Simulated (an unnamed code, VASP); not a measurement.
**CuI in VASP and in the unnamed code**

```
Cu I
1.0
     0.00001    3.03980    3.03933
     3.03943    0.00004    3.03930
     3.03944    3.03978    0.00004
Cu I
1 1
Direct
  0.75000 0.75000 0.75000
  0.00000 0.00000 0.00000
```

Change from the starting cell: cell sheared at random, sigma 0.1, atoms nudged by 0.01 Å; relaxed back.

Alike in both runs: functional PBE; k mesh 8 × 8 × 8; occupations gaussian, width 0.05 eV; no spin polarisation.

The unnamed code relaxed the structure, and its values are those at the end. VASP's run is a single point on that final structure, the one shown.

```csv
,VASP,unnamed code
version,VASP 6.6.1,unnamed code
potentials or method,"VASP PAW PBE potentials, release 64 (Cu, I), cutoff 520 eV","scalar-relativistic, plane waves, PAW"
valence electrons in the cell,18,36
```

|  | VASP | unnamed code | unnamed code less VASP |
| --- | --- | --- | --- |
| gap on the k mesh at the Fermi level (eV) | 1.12 | 1.10 | -0.023 |
| least direct gap on the mesh (eV) | 1.12 | 1.10 | -0.023 |
| pressure (GPa) | 0.4 | 0.0 | -0.37 |

With one functional, cell and mesh, what is left measures potentials, basis and numerics. VASP's potentials hold 18 valence electrons a cell and the unnamed code's 36, so a difference there can come from the potentials and not from the codes.

Neither program's run includes spin-orbit coupling.

How long it took:

|  | VASP | unnamed code |
| --- | --- | --- |
| wall time | not given | 260 s |
| run on | 1 core | 1 thread |
| processor | AMD EPYC 7R43 (Zen 3) | Arm Neoverse V2 |
| launch command | `mpirun -np 1 vasp_std > vasp.out` | `dft run input.yaml --threads 1 --pin off --max-ram 2560MiB --backend cpu --events-out ev --progress --plain --runs-dir out` |

Each time is that of a single run on a shared host, so it is rough. The unnamed code's time covers its whole relaxation, of 9 steps. The unnamed code was a development build.
